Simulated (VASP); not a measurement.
# FePt (P4/mmm) in VASP: settings compared, part 2 of 2

VASP 6.6.1. The steps go on from the part before.

## 4. Single point, PBE, collinear spin, ferromagnetic start (15.43 Å³/atom)

This run uses another cell than the first one, of 15.43 Å³/atom.

File INCAR:

```
SYSTEM = FePt
ALGO     = Normal         ! electronic algorithm
EDIFF    = 1E-7           ! SCF threshold, eV
ENCUT    = 520            ! plane-wave cutoff, eV
GGA      = PE             ! functional
ISIF     = 2              ! what is computed and relaxed
ISMEAR   = 0              ! smearing method
ISPIN    = 2              ! spin polarisation
LASPH    = .TRUE.         ! aspherical terms in the spheres
LCHARG   = .TRUE.         ! write CHGCAR
LELF     = .TRUE.         ! ELF
LMAXMIX  = 4              ! l up to which the mixer works
LORBIT   = 11             ! projections on sites
LREAL    = .FALSE.        ! projectors in reciprocal space
LVHAR    = .TRUE.       
LWAVE    = .FALSE.        ! write WAVECAR
MAGMOM   = 3.28 0.42      ! initial moments
NBANDS   = 20             ! bands
NELM     = 150            ! most SCF steps
PREC     = Accurate       ! precision mode
SIGMA    = 0.1            ! smearing width, eV
```

File KPOINTS:

```
k-points
0
G
  16 16 12
  0 0 0
```

File POSCAR:

```
FePt
1.0
    2.8184584210      0.0000000000      0.0000000000
    0.0000000000      2.8184584210      0.0000000000
    0.0000000000      0.0000000000      3.8837357587
Fe Pt
1 1
Direct
    0.0000000000      0.0000000000      0.0000000000
    0.5000000000      0.5000000000      0.5000000000
```

Potentials or basis: VASP PAW PBE potentials, release 64 (Fe, Pt).

The run is started by

```bash
$ cat potpaw_PBE.64/Fe/POTCAR potpaw_PBE.64/Pt/POTCAR > POTCAR
$ mpirun -np 1 vasp_std > vasp.out
```

OUTCAR:

```text
SYSTEM = FePt
   EDIFF = 1E-7
   ENCUT = 520
   GGA = PE
   ISIF = 2
   ISMEAR = 0
   ISPIN = 2
   LASPH = .TRUE.
   LORBIT = 11
   LREAL = .FALSE.
   NELM = 150
   PREC = Accurate

 ion  position               nearest neighbor table
   1  0.000  0.000  0.000-   2 2.78   2 2.78   2 2.78   2 2.78   2 2.78   2 2.78   2 2.78   2 2.78

   2  0.500  0.500  0.500-   1 2.78   1 2.78   1 2.78   1 2.78   1 2.78   1 2.78   1 2.78   1 2.78

  LATTYP: Found a simple tetragonal cell.
 ALAT       =     2.8184584210
 C/A-ratio  =     1.3779645390

  Lattice vectors:

 A1 = (   2.8184584210,   0.0000000000,   0.0000000000)
 A2 = (   0.0000000000,   2.8184584210,   0.0000000000)
 A3 = (   0.0000000000,   0.0000000000,   3.8837357587)

Analysis of symmetry for initial positions (statically):
=====================================================================
 Subroutine PRICEL returns:
 Original cell was already a primitive cell.

 Routine SETGRP: Setting up the symmetry group for a
 simple tetragonal supercell.

 Subroutine GETGRP returns: Found 16 space group operations
 (whereof 16 operations were pure point group operations)
 out of a pool of 16 trial point group operations.

The static configuration has the point symmetry D_4h.

Analysis of symmetry for dynamics (positions and initial velocities):
=====================================================================
 Subroutine PRICEL returns:
 Original cell was already a primitive cell.

 Routine SETGRP: Setting up the symmetry group for a
 simple tetragonal supercell.

 Subroutine GETGRP returns: Found 16 space group operations
 (whereof 16 operations were pure point group operations)
 out of a pool of 16 trial point group operations.

The dynamic configuration has the point symmetry D_4h.

Analysis of structural, dynamic, and magnetic symmetry:
=====================================================================
 Subroutine PRICEL returns:
 Original cell was already a primitive cell.

 Routine SETGRP: Setting up the symmetry group for a
[... 150 lines left out ...]
  ---------------------------------------------------
  free energy    TOTEN  =       -14.65952132 eV

  energy without entropy =      -14.65217226  energy(sigma->0) =      -14.65584679

 E-fermi :   7.2361     XC(G=0): -12.4241

 val. band max:        7.2336376266   @ k =   0.5000   0.1875   0.1667
 cond. band min:       7.2375116463   @ k =   0.4375   0.1250   0.0000
 fundamental gap:      0.0038740197
 Fermi energy:         7.2361457196

 spin component 1

 k-point     1 :       0.0000    0.0000    0.0000
  band No.  band energies     occupation
      1      -1.4830      1.00000
      2       1.6467      1.00000
      3       1.8795      1.00000
      4       4.0210      1.00000
      5       4.0210      1.00000
      6       4.3598      1.00000
[... 541 lines left out ...]
     19      27.6562      0.00000
     20      29.1973      0.00000

 [... further k-points ...]

 spin component 2

 k-point     1 :       0.0000    0.0000    0.0000
  band No.  band energies     occupation
      1      -1.3540      1.00000
      2       2.2760      1.00000
      3       2.2961      1.00000
      4       5.2177      1.00000
      5       5.2177      1.00000
      6       6.5622      1.00000
[... 541 lines left out ...]
     19      28.2568      0.00000
     20      29.5479      0.00000

 [... further k-points ...]

------------------------ aborting loop because EDIFF is reached ----------------------------------------

  FORCE on cell =-STRESS in cart. coord.  units (eV):
  Direction    XX          YY          ZZ          XY          YZ          ZX
  --------------------------------------------------------------------------------------
  -------------------------------------------------------------------------------------
  Total       -2.9735145     -2.9735145     -2.9563060      0.0000000      0.0000000      0.0000000
  in kB     -154.4214778   -154.4214778   -153.5278020      0.0000000      0.0000000      0.0000000
  external PRESSURE =    -154.1235858 kB  Pullay stress =       0.0000000 kB

 VOLUME and BASIS-vectors are now :
 -----------------------------------------------------------------------------
  energy-cutoff  :      520.00
  volume of cell :       30.85
      direct lattice vectors                 reciprocal lattice vectors
     2.818458421  0.000000000  0.000000000     0.354803886  0.000000000  0.000000000
     0.000000000  2.818458421  0.000000000     0.000000000  0.354803886  0.000000000
     0.000000000  0.000000000  3.883735759     0.000000000  0.000000000  0.257484047

 POSITION                                       TOTAL-FORCE (eV/Angst)
 -----------------------------------------------------------------------------------
      0.00000      0.00000      0.00000         0.000000      0.000000      0.000000
      1.40923      1.40923      1.94187         0.000000      0.000000      0.000000
 -----------------------------------------------------------------------------------
    total drift:                                0.000000      0.000000     -0.000000

  FREE ENERGIE OF THE ION-ELECTRON SYSTEM (eV)
  ---------------------------------------------------
  free  energy   TOTEN  =       -14.6595213200 eV

  energy  without entropy=      -14.6521722590  energy(sigma->0) =      -14.65584679

 total charge

# of ion       s       p       d       tot
------------------------------------------
    1        0.374   0.368   6.039   6.781
    2        0.663   0.540   8.001   9.203
--------------------------------------------------
tot          1.037   0.908  14.040  15.985

 magnetization (x)

# of ion       s       p       d       tot
------------------------------------------
    1        0.009  -0.006   3.100   3.102
    2       -0.024  -0.060   0.417   0.333
--------------------------------------------------
tot         -0.015  -0.066   3.517   3.435
```

Wall time 2 min (1 thread of Intel Xeon 6975P-C (Granite Rapids), shared host); peak memory 0.4 GiB.

What came out:

| Quantity | Value |
| --- | --- |
| Free energy | -14.6595 eV |
| Pressure | -15.4 GPa |
| Net moment | 3.44 μB per cell |
| Site moments | Fe +3.10; Pt +0.33 μB |
| Valence electrons inside the program's atomic spheres | Fe 6.78; Pt 9.20 |

Caveat: the cell stands under tension; spin-orbit coupling is left out, which moves the levels of the heavy elements.

## 5. Single point, PBE, collinear spin, ferromagnetic start

This run uses another cell than the first one, of 13.80 Å³/atom.

File INCAR:

```
SYSTEM = FePt
PREC = Accurate
ENCUT = 600
EDIFF = 1E-6
ISMEAR = 0
SIGMA = 0.1
LREAL = .False.
LASPH = .True.
NELM = 200
ALGO = Normal
ISIF = 2
LWAVE = .False.
LCHARG = .False.
ISPIN = 2
MAGMOM = 4 0
LORBIT = 11
LMAXMIX = 4
GGA = PE
NBANDS = 20
GGA_COMPAT = .False.
```

File KPOINTS:

```
Automatic mesh
0
Gamma
  6 6 6
  0 0 0
```

File POSCAR:

```
FePt
1.0
    2.7235000000      0.0000000000      0.0000000000
    0.0000000000      2.7235000000      0.0000000000
    0.0000000000      0.0000000000      3.7200000000
Fe Pt
1 1
Direct
    0.0000000000      0.0000000000      0.0000000000
    0.5000000000      0.5000000000      0.5000000000
```

Potentials or basis: VASP PAW PBE potentials, release 64 (Fe, Pt).

The run is started by

```bash
$ cat potpaw_PBE.64/Fe/POTCAR potpaw_PBE.64/Pt/POTCAR > POTCAR
$ mpirun -np 1 vasp_std > vasp.out
```

OUTCAR:

```text
SYSTEM = FePt
   PREC = Accurate
   ENCUT = 600
   EDIFF = 1E-6
   ISMEAR = 0
   LREAL = .False.
   LASPH = .True.
   NELM = 200
   ISIF = 2
   ISPIN = 2
   LORBIT = 11
   GGA = PE

 ion  position               nearest neighbor table
   1  0.000  0.000  0.000-   2 2.68   2 2.68   2 2.68   2 2.68   2 2.68   2 2.68   2 2.68   2 2.68

   2  0.500  0.500  0.500-   1 2.68   1 2.68   1 2.68   1 2.68   1 2.68   1 2.68   1 2.68   1 2.68

  LATTYP: Found a simple tetragonal cell.
 ALAT       =     2.7235000000
 C/A-ratio  =     1.3658894804

  Lattice vectors:

 A1 = (   2.7235000000,   0.0000000000,   0.0000000000)
 A2 = (   0.0000000000,   2.7235000000,   0.0000000000)
[... 1320 lines left out ...]
 VOLUME and BASIS-vectors are now :
 -----------------------------------------------------------------------------
  energy-cutoff  :      600.00
  volume of cell :       27.59
      direct lattice vectors                 reciprocal lattice vectors
     2.723500000  0.000000000  0.000000000     0.367174592  0.000000000  0.000000000
     0.000000000  2.723500000  0.000000000     0.000000000  0.367174592  0.000000000
     0.000000000  0.000000000  3.720000000     0.000000000  0.000000000  0.268817204

 POSITION                                       TOTAL-FORCE (eV/Angst)
 -----------------------------------------------------------------------------------
      0.00000      0.00000      0.00000         0.000000      0.000000      0.000000
      1.36175      1.36175      1.86000         0.000000      0.000000      0.000000
 -----------------------------------------------------------------------------------
    total drift:                                0.000000      0.000000     -0.000000

  FREE ENERGIE OF THE ION-ELECTRON SYSTEM (eV)
  ---------------------------------------------------
  free  energy   TOTEN  =       -14.8314786575 eV

  energy  without entropy=      -14.8221155319  energy(sigma->0) =      -14.82679709

 total charge

# of ion       s       p       d       tot
------------------------------------------
    1        0.407   0.454   6.123   6.985
    2        0.718   0.661   8.058   9.437
--------------------------------------------------
tot          1.125   1.116  14.181  16.422

 magnetization (x)

# of ion       s       p       d       tot
------------------------------------------
    1        0.002  -0.003   2.944   2.942
    2       -0.023  -0.062   0.439   0.354
--------------------------------------------------
tot         -0.021  -0.065   3.382   3.296
```

stdout:

```text
POSCAR found type information on POSCAR FePt
 POSCAR found :  2 types and       2 ions
 scaLAPACK will be used
 LDA part: xc-table for (Slater+PW92), standard interpolation
 POSCAR, INCAR and KPOINTS ok, starting setup
 FFT: planning ... GRIDC
 FFT: planning ... GRID_SOFT
 FFT: planning ... GRID
 WAVECAR not read
 entering main loop
```

Wall time 48 s (1 thread of Intel Xeon 8481C, shared host); peak memory 0.19 GiB.

What came out:

```yaml
Free_energy: -14.8315 eV
Pressure: 3.1 GPa
Net_moment: 3.32 μB per cell
Site_moments: Fe +2.94; Pt +0.35 μB
Valence_electrons_inside_the_program's_atomic_spheres: Fe 6.99; Pt 9.44
```

Caveat: the k points lie up to 0.38 Å⁻¹ apart; spin-orbit coupling is left out, which moves the levels of the heavy elements.

## 6. Summary

| level | potentials or basis | cell | k mesh | cutoff (eV) | gap on the mesh (eV) | pressure (GPa) | moment (μB) |
| --- | --- | --- | --- | --- | --- | --- | --- |
| LDA | VASP PAW LDA potentials, release 64 (Fe, Pt) | a = 2.729, b = 2.729, c = 3.767 Å, 2 atoms | 16 × 16 × 12 | 520 | none | -16.0 | 3.18 |
| PBE | VASP PAW PBE potentials, release 64 (Fe, Pt) | a = 2.782, b = 2.782, c = 3.840 Å, 2 atoms | 16 × 16 × 12 | 520 | none | -10.4 | 3.39 |
| PBE | VASP PAW PBE potentials, release 64 (Fe, Pt) | a = 2.818, b = 2.818, c = 3.884 Å, 2 atoms | 16 × 16 × 12 | 520 | none | -15.4 | 3.44 |
| PBE | VASP PAW PBE potentials, release 64 (Fe, Pt) | a = 2.724, b = 2.724, c = 3.720 Å, 2 atoms | 6 × 6 × 6 | 600 | none | 3.1 | 3.32 |

Alike in all rows: task single point; spin collinear, ferromagnetic start; smearing gaussian 0.1 eV.

Caveats: some runs use coarse meshes; spin-orbit coupling is left out, which moves the levels of the heavy elements; the cell stands under tension (at least some runs).

Absolute energies hang on the potentials; compare differences alone.

The gap in the log of VASP goes by the Fermi energy; the results here count the filled bands.